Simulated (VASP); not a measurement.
# Ag (Pm-3m) in VASP: single point with PBEsol

Aim: the single point of Ag with PBEsol.

Everything below comes from runs of VASP 6.6.1. Logs are shortened: lines on timing, memory, paths and dates and some standing lists are left out, and cuts for length are marked.

## 1. The cell of the first run

Symmetry: Pm-3m, No. 221, cubic system. The conventional cell has a = 2.206 Å, b = 2.206 Å, c = 2.206 Å, α = 90.00°, β = 90.00°, γ = 90.00°. Within 2.9 Å of Ag (site symmetry m-3m) lie 6 Ag at 2.21 Å.

This isn't the form of Ag at room conditions, which is fcc.

## 2. Single point, PBEsol

The input, INCAR:

```
PREC = Accurate
ENCUT = 500
EDIFF = 1E-6
ISMEAR = -1
SIGMA = 0.08
LREAL = False
LASPH = True
NELM = 120
ALGO = Normal
ISIF = 2
LWAVE = False
LCHARG = False
GGA = PS
NBANDS = 12
GGA_COMPAT = False
```

The input, KPOINTS:

```
Automatic mesh
0
Gamma
  17 17 17
```

The input, POSCAR:

```
Ag
1.0
    2.2059172341      0.0000000000      0.0000000000
    0.0000000000      2.2059172341      0.0000000000
    0.0000000000      0.0000000000      2.2059172341
Ag
1
Direct
    0.0000000000      0.0000000000      0.0000000000
```

Potentials or basis: VASP PAW PBE potentials, release 64 (Ag).

Launch:

```console
$ cat potpaw_PBE.64/Ag/POTCAR > POTCAR
$ mpirun -np 1 vasp_std > vasp.out
```

OUTCAR:

```text
PREC = Accurate
   ENCUT = 500
   EDIFF = 1E-6
   ISMEAR = -1
   LREAL = False
   LASPH = True
   NELM = 120
   ISIF = 2
   GGA = PS

 ion  position               nearest neighbor table
   1  0.000  0.000  0.000-

  LATTYP: Found a simple cubic cell.
 ALAT       =     2.2059172341

  Lattice vectors:

 A1 = (   2.2059172341,   0.0000000000,   0.0000000000)
 A2 = (   0.0000000000,   2.2059172341,   0.0000000000)
 A3 = (   0.0000000000,   0.0000000000,   2.2059172341)

Analysis of symmetry for initial positions (statically):
=====================================================================
 Subroutine PRICEL returns:
 Original cell was already a primitive cell.

 Routine SETGRP: Setting up the symmetry group for a
 simple cubic supercell.

 Subroutine GETGRP returns: Found 48 space group operations
 (whereof 48 operations were pure point group operations)
 out of a pool of 48 trial point group operations.

The static configuration has the point symmetry O_h .

Analysis of symmetry for dynamics (positions and initial velocities):
=====================================================================
 Subroutine PRICEL returns:
 Original cell was already a primitive cell.

 Routine SETGRP: Setting up the symmetry group for a
 simple cubic supercell.

 Subroutine GETGRP returns: Found 48 space group operations
 (whereof 48 operations were pure point group operations)
 out of a pool of 48 trial point group operations.

The dynamic configuration has the point symmetry O_h .

 Subroutine INISYM returns: Found 48 space group operations
 (whereof 48 operations are pure point group operations),
 and found     1 'primitive' translations

----------------------------------------------------------------------------------------

                                     Primitive cell

  volume of cell :      10.7341

  direct lattice vectors                    reciprocal lattice vectors
     2.205917234  0.000000000  0.000000000     0.453326165  0.000000000  0.000000000
     0.000000000  2.205917234  0.000000000     0.000000000  0.453326165  0.000000000
     0.000000000  0.000000000  2.205917234     0.000000000  0.000000000  0.453326165

  length of vectors
     2.205917234  2.205917234  2.205917234     0.453326165  0.453326165  0.453326165

  position of ions in fractional coordinates (direct lattice)
     0.000000000  0.000000000  0.000000000

  ion indices of the primitive-cell ions
   primitive index   ion index
                 1           1

----------------------------------------------------------------------------------------

 KPOINTS: Automatic mesh

Automatic generation of k-mesh.
 Grid dimensions read from file:
 generate k-points for:   17   17   17

 Generating k-lattice:

  Cartesian coordinates                     Fractional coordinates (reciprocal lattice)
     0.026666245  0.000000000  0.000000000     0.058823529  0.000000000  0.000000000
     0.000000000  0.026666245  0.000000000     0.000000000  0.058823529  0.000000000
     0.000000000  0.000000000  0.026666245     0.000000000  0.000000000  0.058823529

  Length of vectors
     0.026666245  0.026666245  0.026666245

  Shift w.r.t. Gamma in fractional coordinates (k-lattice)
     0.000000000  0.000000000  0.000000000

 Subroutine IBZKPT returns following result:
 ===========================================

 Found    165 irreducible k-points:

 Following reciprocal coordinates:
            Coordinates               Weight
  0.000000  0.000000  0.000000      1.000000
  0.058824  0.000000  0.000000      6.000000
  0.117647  0.000000  0.000000      6.000000
  0.176471  0.000000  0.000000      6.000000
  0.235294  0.000000  0.000000      6.000000
  0.294118  0.000000  0.000000      6.000000
[... 16 lines left out ...]
  0.411765  0.117647  0.000000     24.000000
  0.470588  0.117647  0.000000     24.000000
 [... further k-points ...]
   k-points           NKPTS =    165   k-points in BZ     NKDIM =    165   number of bands    NBANDS=     12
   number of dos      NEDOS =    301   number of ions     NIONS =      1
   total plane-waves  NPLWV =   4096
   dimension x,y,z NGX =    16 NGY =   16 NGZ =   16
   dimension x,y,z NGXF=    32 NGYF=   32 NGZF=   32
   ions per type =               1
   NGX,Y,Z   is equivalent  to a cutoff of  12.06, 12.06, 12.06 a.u.
   NGXF,Y,Z  is equivalent  to a cutoff of  24.12, 24.12, 24.12 a.u.
 SYSTEM =  unknown system
   PREC   = accura    normal or accurate (medium, high low for compatibility)
   ISTART =      0    job   : 0-new  1-cont  2-samecut
   ICHARG =      2    charge: 1-file 2-atom 10-const
   ISPIN  =      1    spin polarized calculation?
   LNONCOLLINEAR =      F non collinear calculations
   LSORBIT =      F    spin-orbit coupling
   LASPH  =      T    aspherical Exc in radial PAW
   ENCUT  =  500.0 eV  36.75 Ry    6.06 a.u.   4.02  4.02  4.02*2*pi/ulx,y,z
   NELM   =    120;   NELMIN=  2; NELMDL= -5     # of ELM steps
   EDIFF  = 0.1E-05   stopping-criterion for ELM
   LREAL  =      F    real-space projection
   EDIFFG = 0.1E-04   stopping-criterion for IOM
   NSW    =      0    number of steps for IOM
   IBRION =     -1    ionic relax: 0-MD 1-quasi-New 2-CG
   NFREE  =      0    steps in history (QN), initial steepest desc. (CG)
   ISIF   =      2    stress and relaxation
   ISYM   =      2    0-nonsym 1-usesym 2-fastsym
   POTIM  = 0.5000    time-step for ionic-motion
   TEBEG  =    0.0;   TEEND  =   0.0 temperature during run
   PSTRESS=    0.0 pullay stress
   NELECT =      11.0000    total number of electrons
   NUPDOWN=      -1.0000    fix difference up-down
   EMIN   =  10.00;   EMAX   =-10.00  energy-range for DOS
   EFERMI =   0.00;   METHOD = LEGACY
   ISMEAR =    -1;   SIGMA  =   0.08  broadening in eV -4-tet -1-fermi 0-gaus
   EFERMI_NEDOS =   21; number of points for ismear=-14 and -15
   IALGO  =     38    algorithm
   IMIX   =      4    mixing-type and parameters
     AMIX     =   0.40;   BMIX     =  1.00
     AMIX_MAG =   1.60;   BMIX_MAG =  1.00
  volume/ion in A,a.u.               =      10.73        72.44
  Fermi-wavevector in a.u.,A,eV,Ry     =   1.650504  3.119000 37.064482  2.724163
  Thomas-Fermi vector in A             =   2.739442
   LORBIT       =      0    0 simple, 1 ext, 2 COOP (PROOUT), +10 PAW based schemes
   GGA     = PS    functional components
   LHFCALC =     F    Hartree Fock is set to
   AEXX    =    0.0000 exact exchange contribution
   IVDW    =     0    specifies the selected vdW correction
   LEPSILON=     F    determine dielectric tensor
   LRPA    =     F    only Hartree local field effects (RPA)
 non-spin polarized calculation
  energy-cutoff  :      500.00
  volume of cell :       10.73
 maximum number of plane-waves:       289
   NGX =  9   NGY =  9   NGZ =  9

 number of electron      11.0000012 magnetization

 Free energy of the ion-electron system (eV)
  ---------------------------------------------------
  ext. energy  EPLUGINS =         0.00000000
  ---------------------------------------------------
  free energy    TOTEN  =         0.83820142 eV

  energy without entropy =        0.84123838  energy(sigma->0) =        0.83971990

 E-fermi :  16.7184     XC(G=0): -15.2649

 val. band max:       16.6968774873   @ k =   0.4706   0.1765   0.0588
 cond. band min:      16.7704920153   @ k =   0.3529   0.3529   0.0588
 fundamental gap:      0.0736145280
 Fermi energy:        16.7184252505

 k-point     1 :       0.0000    0.0000    0.0000
  band No.  band energies     occupation
      1       5.0099      2.00000
      2       5.6210      2.00000
      3       5.6210      2.00000
      4      14.0656      2.00000
      5      14.0656      2.00000
      6      14.0656      2.00000
      7      35.4151      0.00000
      8      35.4151      0.00000
      9      35.4151      0.00000
     10      44.8163      0.00000
     11      44.8163      0.00000
     12      45.3778      0.00000

 k-point     2 :       0.0588    0.0000    0.0000
  band No.  band energies     occupation
      1       5.1386      2.00000
      2       5.6488      2.00000
      3       5.7679      2.00000
      4      13.9380      2.00000
      5      13.9380      2.00000
      6      14.0756      2.00000
      7      34.5267      0.00000
      8      35.6579      0.00000
      9      35.6579      0.00000
     10      43.9551      0.00000
     11      45.0055      0.00000
     12      46.2462      0.00000

 k-point     3 :       0.1176    0.0000    0.0000
  band No.  band energies     occupation
      1       5.4287      2.00000
      2       5.7292      2.00000
      3       6.2855      2.00000
      4      13.5844      2.00000
      5      13.5844      2.00000
      6      14.1041      2.00000
      7      32.5694      0.00000
      8      36.3513      0.00000
      9      36.3513      0.00000
     10      42.2128      0.00000
     11      44.9991      0.00000
     12      48.6434      0.00000

 k-point     4 :       0.1765    0.0000    0.0000
  band No.  band energies     occupation
      1       5.7732      2.00000
      2       5.8532      2.00000
      3       7.2234      2.00000
      4      13.0790      2.00000
      5      13.0790      2.00000
      6      14.1476      2.00000
      7      30.3439      0.00000
      8      37.4046      0.00000
      9      37.4046      0.00000
     10      40.3571      0.00000
     11      44.8442      0.00000
     12      51.1200      0.00000

 k-point     5 :       0.2353    0.0000    0.0000
  band No.  band energies     occupation
      1       6.0064      2.00000
      2       6.1654      2.00000
      3       8.4888      2.00000
      4      12.5110      2.00000
      5      12.5110      2.00000
      6      14.2004      2.00000
      7      28.1780      0.00000
      8      38.6446      0.00000
      9      38.7040      0.00000
     10      38.7040      0.00000
     11      44.4439      0.00000
     12      51.7250      0.00000

 k-point     6 :       0.2941    0.0000    0.0000
  band No.  band energies     occupation
      1       6.1695      2.00000
      2       6.5890      2.00000
      3       9.9485      2.00000
      4      11.9628      2.00000
      5      11.9628      2.00000
      6      14.2556      2.00000
      7      26.2131      0.00000
      8      37.1829      0.00000
      9      40.1357      0.00000
     10      40.1357      0.00000
     11      43.6741      0.00000
     12      52.2824      0.00000

 k-point     7 :       0.3529    0.0000    0.0000
  band No.  band energies     occupation
      1       6.3204      2.00000
      2       6.9992      2.00000
      3      11.4342      2.00000
      4      11.4990      2.00000
      5      11.4990      2.00000
      6      14.3056      2.00000
      7      24.5418      0.00000
      8      36.0347      0.00000
      9      41.5852      0.00000
     10      41.5852      0.00000
     11      42.5715      0.00000
     12      51.4380      0.00000

 k-point     8 :       0.4118    0.0000    0.0000
  band No.  band energies     occupation
      1       6.4368      2.00000
      2       7.3327      2.00000
      3      11.1658      2.00000
      4      11.1658      2.00000
      5      12.7168      2.00000
      6      14.3434      2.00000
      7      23.2680      0.00000
      8      35.2441      0.00000
      9      41.4542      0.00000
     10      42.8961      0.00000
     11      42.8961      0.00000
     12      50.8532      0.00000
[... 166 lines left out ...]
 k-point    20 :       0.2353    0.1176    0.0000
  band No.  band energies     occupation
      1       6.2162      2.00000
      2       6.8879      2.00000
      3       8.4935      2.00000
      4      12.2183      2.00000
      5      12.5641      2.00000
      6      13.7543      2.00000
      7      28.8254      0.00000
      8      34.9519      0.00000
      9      39.6387      0.00000
     10      39.6638      0.00000
     11      47.0809      0.00000
     12      50.3016      0.00000

 k-point    21 :       0.2941    0.1176    0.0000
  band No.  band energies     occupation
      1       6.4378      2.00000
      2       7.2323      2.00000
      3       9.4595      2.00000
      4      12.0249      2.00000
      5      12.2052      2.00000
      6      13.8169      2.00000
      7      26.7772      0.00000
      8      35.6085      0.00000
      9      38.7762      0.00000
     10      41.1121      0.00000
     11      46.3820      0.00000
     12      50.1026      0.00000

 k-point    22 :       0.3529    0.1176    0.0000
  band No.  band energies     occupation
      1       6.6248      2.00000
      2       7.6078      2.00000
      3       9.7237      2.00000
      4      11.5674      2.00000
      5      13.0376      2.00000
      6      13.8744      2.00000
      7      24.9667      0.00000
      8      35.6974      0.00000
      9      38.6912      0.00000
     10      42.6031      0.00000
     11      44.6955      0.00000
     12      50.3355      0.00000

 k-point    23 :       0.4118    0.1176    0.0000
  band No.  band energies     occupation
      1       6.7616      2.00000
      2       7.9547      2.00000
      3       9.5566      2.00000
      4      11.2383      2.00000
      5      13.9181      2.00000
      6      14.2663      2.00000
      7      23.4897      0.00000
      8      35.3837      0.00000
      9      39.2207      0.00000
     10      42.9799      0.00000
     11      44.0248      0.00000
     12      50.2651      0.00000

 k-point    24 :       0.4706    0.1176    0.0000
  band No.  band energies     occupation
      1       6.8344      2.00000
      2       8.1870      2.00000
      3       9.3753      2.00000
      4      11.0667      2.00000
      5      13.9417      2.00000
      6      15.1591      2.00000
      7      22.5738      0.00000
      8      35.1366      0.00000
      9      39.8292      0.00000
     10      41.7804      0.00000
     11      45.0974      0.00000
     12      49.2047      0.00000

 [... further k-points ...]
[... 5 lines left out ...]
  --------------------------------------------------------------------------------------
  -------------------------------------------------------------------------------------
  Total       17.1958203     17.1958203     17.1958203     -0.0000000      0.0000000     -0.0000000
  in kB     2566.6452141   2566.6452141   2566.6452141     -0.0000000      0.0000000     -0.0000000
  external PRESSURE =    2566.6452141 kB  Pullay stress =       0.0000000 kB

 VOLUME and BASIS-vectors are now :
 -----------------------------------------------------------------------------
  energy-cutoff  :      500.00
  volume of cell :       10.73
      direct lattice vectors                 reciprocal lattice vectors
     2.205917234  0.000000000  0.000000000     0.453326165  0.000000000  0.000000000
     0.000000000  2.205917234  0.000000000     0.000000000  0.453326165  0.000000000
     0.000000000  0.000000000  2.205917234     0.000000000  0.000000000  0.453326165

 POSITION                                       TOTAL-FORCE (eV/Angst)
 -----------------------------------------------------------------------------------
      0.00000      0.00000      0.00000         0.000000      0.000000      0.000000
 -----------------------------------------------------------------------------------
    total drift:                               -0.000000      0.000000      0.000000

  FREE ENERGIE OF THE ION-ELECTRON SYSTEM (eV)
  ---------------------------------------------------
  free  energy   TOTEN  =         0.8382014203 eV

  energy  without entropy=        0.8412383833  energy(sigma->0) =        0.83971990
```

Wall time 9.7 s (1 thread of Intel Xeon 8481C, shared host); peak memory 0.13 GiB.

What came out:

```yaml
Free_energy: 0.8382 eV
Pressure: 256.7 GPa
Band_gap_on_the_k_mesh: zero (an odd number of electrons rules out a gap without spin polarisation)
```

Caveat: the cell stands under pressure; the PAW data sets were made with another functional, which shifts forces and pressure a little.

The gap in the log of VASP goes by the Fermi energy; the results here count the filled bands.